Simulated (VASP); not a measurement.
Write the native input for VASP 6.6.1 that does the following.

- Task: single point
- Functional: PBE
- Potentials or basis: VASP PAW PBE potentials, release 64 (In_d, P)
- Cutoff: 400 eV
- k mesh: 9 × 9 × 1
- Occupations: gaussian, width 0.02 eV
- Spin: no spin polarisation
- Dipole correction: yes
- Further INCAR settings: ALGO = Normal; EDIFF = 1e-06; NBANDS = 16; NELMDL = -8

The structure of InP lies in POSCAR:

```
InP
1.0
    3.9590000000      0.0000000000      0.0000000000
   -1.9795000000      3.4285945736      0.0000000000
    0.0000000000      0.0000000000     28.0000000000
In P
1 1
Direct
    0.3333333333      0.6666666667      0.5153035714
    0.6666666667      0.3333333333      0.4846964286
```

The input as run:

INCAR

```
  PREC = Accurate
  ENCUT = 400
  EDIFF = 1E-6
  ISMEAR = 0
  SIGMA = 0.02
  LREAL = False
  LASPH = True
  NELM = 120
  ALGO = Normal
  ISIF = 2
  LWAVE = False
  LCHARG = False
  LDIPOL = True
  IDIPOL = 3
  DIPOL = 0.5 0.5 0.500
  GGA = PE
  NBANDS = 16
  GGA_COMPAT = False
  NELMDL = -8
```

KPOINTS

```
Automatic mesh
0
Gamma
  9 9 1
```

Potentials or basis: VASP PAW PBE potentials, release 64 (In_d, P).

Launch:

```sh
$ cat potpaw_PBE.64/In_d/POTCAR potpaw_PBE.64/P/POTCAR > POTCAR
$ mpirun -np 1 vasp_std > vasp.out
```

It gave:

```json
{
  "Largest force": "0.362 eV/Å",
  "Band gap on the k mesh": "1.06 eV (least direct gap 1.33 eV)"
}
```

Caveat: spin-orbit coupling is left out, which moves the levels of the heavy elements.

It took 2 min on 1 thread of Intel(R) Xeon(R) Processor (Emerald Rapids), on a shared host, peak memory 0.39 GiB.
